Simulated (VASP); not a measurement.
**Be6S: single point with PBE**

Be6S:

```
Be S
1.0
     4.71696    0.00000    0.00000
     0.00000    4.71696    0.00000
     0.00000    0.00000    4.32134
Be S
6 1
Cartesian
  3.3028 0.0000 0.5358
  1.4142 0.0000 0.5358
  0.0000 3.3028 0.5358
  0.0000 1.4142 0.5358
  2.3585 2.3585 1.3124
  2.3585 2.3585 3.5124
  0.0000 0.0000 3.3351
```

The cell was generated, and may not be a known phase.

| Property | Result |
| --- | --- |
| Program | VASP 6.6.1 |
| Task | single point |
| Functional | PBE |
| Potentials or basis | VASP PAW PBE potentials, release 64 (Be, S) |
| Cutoff | 600 eV |
| k mesh | 4 × 4 × 4 |
| Occupations | gaussian, width 0.2 eV |
| Spin | no spin polarisation |
| Dipole correction | no |
| Further INCAR settings | ALGO = Normal; EDIFF = 1e-06; NBANDS = 18 |

```yaml
Pressure: 0.1 GPa
Largest_force: 0.022 eV/Å
Band_gap_on_the_k_mesh: zero (bands 9 and 10 overlap by 1.38 eV)
```

Forces on the atoms (eV/Å):
```
Be   0.009  0.000 -0.004
Be  -0.009  0.000 -0.004
Be   0.000  0.009 -0.004
Be   0.000 -0.009 -0.004
Be   0.000  0.000 -0.016
Be   0.000  0.000  0.009
S    0.000  0.000  0.022
```

Stress tensor (GPa, compression positive):
```
0.06 0.00 0.00
0.00 0.06 0.00
0.00 0.00 0.20
```

Levels at points of the mesh, in eV from the Fermi level:
| k point | band 7 | band 8 | band 9 | band 10 | band 11 | band 12 |
| --- | --- | --- | --- | --- | --- | --- |
| (0.00, 0.00, 0.00) | -2.03 | -0.60 | -0.60 | -0.15 | 1.21 | 2.00 |
| (0.50, 0.00, 0.00) | -2.34 | -2.00 | -0.50 | -0.01 | 1.43 | 2.27 |
| (0.50, 0.50, 0.00) | -2.09 | -2.09 | -0.15 | 1.87 | 1.87 | 3.25 |
| (0.00, 0.00, 0.50) | -1.57 | -1.43 | -1.43 | 1.50 | 1.68 | 1.98 |
| (0.50, 0.00, 0.50) | -1.79 | -1.30 | -0.19 | 0.39 | 0.50 | 2.22 |
| (0.50, 0.50, 0.50) | -3.32 | -2.07 | 1.12 | 1.12 | 1.75 | 3.91 |

It took 32 s on 1 thread of Intel(R) Xeon(R) Processor (Emerald Rapids), on a shared host, peak memory 0.22 GiB.

Caveat: the k points lie up to 0.36 Å⁻¹ apart, too coarse for converged energies and pressures of a metal.
